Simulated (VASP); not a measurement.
Runs of VASP 6.6.1 on Lu. The structure is that of space group Fd-3m (No. 227), or close to it. The cells are those of the table. This isn't the form of Lu at room conditions, which is hcp.

| cell | gap on the mesh (eV) | pressure (GPa) |
| --- | --- | --- |
| a = 5.179 Å, angles 60.0°, 2 atoms | none | 0.4 |
| a = 5.223 Å, angles 60.0°, 2 atoms | none | 0.1 |
| a = 5.135 Å, angles 60.0°, 2 atoms | none | (a) |
| a = 5.266 Å, angles 60.0°, 2 atoms | none | -0.2 |
| a = 5.309 Å, angles 60.0°, 2 atoms | none | (b) |

Alike in all rows: task single point; level PBE; potentials or basis VASP PAW PBE potentials, release 64 (Lu); no spin polarisation; k mesh 11 × 11 × 11; cutoff (eV) 520; smearing fermi-dirac 0.03 eV.

Fill in the values left out.

(a) 0.7; (b) -0.5.

Caveats: spin-orbit coupling is left out, which moves the levels of the heavy elements.

A k mesh can miss the band edges, and the runs leave out spin-orbit coupling on Lu.

A gap of «none» marks levels without a gap at the run's occupations.

Run times: 5 timed runs behind this (PBE single point; inputs of 2 atoms) needed 88 s to 1.7 min of wall time each (median 89 s), on one MPI rank of AMD EPYC 9R45 (Zen 5). Launch command: `mpirun -np 1 vasp_std > vasp.out`. The hosts were shared with other jobs.
